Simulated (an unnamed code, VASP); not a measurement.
# Te in VASP and in the unnamed code

```
Te
1.0
     4.21001    0.00000    0.00000
    -2.10500    3.64597    0.00000
     0.00000    0.00000    8.39576
Te
4
Cartesian
  0.0000 0.0000 0.0000
  0.0000 0.0000 4.1979
  0.0000 2.4306 6.2968
  2.1050 1.2153 2.0989
```

Alike in both runs: functional PBE; k mesh 12 × 12 × 6; occupations gaussian, width 0.1 eV; no spin polarisation.

The unnamed code relaxed the structure, and its values are those at the end. VASP's run is a single point on that final structure, the one shown.

|  | VASP | unnamed code |
| --- | --- | --- |
| version | VASP 6.6.1 | unnamed code |
| potentials or method | VASP PAW PBE potentials, release 64 (Te) | scalar-relativistic, plane waves, PAW |
| plane-wave cutoff (eV) | 520 | 420 |
| valence electrons in the cell | 24 | 64 |

```tsv
	VASP	unnamed code	unnamed code less VASP
gap on the k mesh at the Fermi level (eV)	none	none	-
pressure (GPa)	0.0	0.0	+0.05
```

A gap of «none» marks a metal or a gap that the smearing closes. VASP's potentials hold 24 valence electrons a cell and the unnamed code's 64, so a difference there can come from the potentials and not from the codes.

Spin-orbit coupling is off throughout.
